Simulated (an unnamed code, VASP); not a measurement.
## V2O5: VASP beside the unnamed code

```xyz
28
Lattice="7.7956 0.0000 0.0000 0.0000 6.4912 0.0000 0.0000 0.0000 7.5237" Properties=species:S:1:pos:R:3 pbc="T T T"
V     1.3180    1.6228    5.5708
V     2.5798    4.8684    1.8089
V     5.2158    1.6228    5.7148
V     6.4776    4.8684    1.9530
V     0.9282    4.8684    4.6850
V     2.9696    1.6228    0.9231
V     4.8260    4.8684    6.6007
V     6.8674    1.6228    2.8388
O     0.4325    1.6228    3.8521
O     1.0594    4.8684    1.3009
O     0.9392    3.4507    5.6573
O     0.9392    6.2861    5.6573
O     1.5985    1.6228    7.4069
O     2.2993    4.8684    3.6450
O     2.9586    0.2051    1.8954
O     2.9586    3.0405    1.8954
O     2.8384    1.6228    5.0628
O     3.4653    4.8684    0.0903
O     4.3303    1.6228    7.4335
O     4.9572    4.8684    2.4610
O     4.8370    3.4507    5.6283
O     4.8370    6.2861    5.6283
O     5.4963    1.6228    3.8787
O     6.1970    4.8684    0.1169
O     6.8564    0.2051    1.8664
O     6.8564    3.0405    1.8664
O     6.7362    1.6228    6.2228
O     7.3631    4.8684    3.6716
```

Alike in both runs: task electric field gradients; functional r2SCAN; k mesh 3 × 4 × 3; occupations fermi-dirac, width 0.02 eV; no spin polarisation.

|  | VASP | unnamed code |
| --- | --- | --- |
| version | VASP 6.6.1 | unnamed code |
| potentials or method | VASP PAW PBE potentials, release 64 (V_sv, O) | plane-wave PAW, scalar-relativistic |
| plane-wave cutoff (eV) | 520 | 500 |
| valence electrons in the cell | 224 | 224 |

VASP gave:

| Quantity | Value |
| --- | --- |
| gap on the k mesh at the Fermi level (eV) | 1.98 |
| pressure (GPa) | -1.1 |
| traceless stress, the component that is largest in VASP (GPa) | -0.38 |
| rms of the force components (eV/Å) | 0.105 |
| size of Vzz on the site where it differs most (V/Å²) | 31.3 |

**Question.** What did the unnamed code give for the same quantities?

**Answer.** gap on the k mesh at the Fermi level (eV): 1.98; pressure (GPa): -2.5; traceless stress, the component that is largest in VASP (GPa): -1.18; rms of the force components (eV/Å): 0.325; size of Vzz on the site where it differs most (V/Å²): 34.3.

VASP's potentials were made for PBE, not for r2SCAN. Atom by atom the forces differ by 0.223 eV/Å (rms over components). One of these differences is far larger than is usual between the two programs; its cause wasn't traced.

Time and hardware:

- unnamed code: 134 s of wall time on 1 thread of an Intel Xeon Platinum 8488C (Sapphire Rapids), started by `dft run input.yaml --threads 1 --pin off --max-ram 2560MiB --backend cpu --events-out ev --progress --plain --runs-dir out`.

Each run was timed once on a shared host, so it is rough. A time includes anything else that the run computed. The unnamed code was a development build. These times show the scale of the cost.
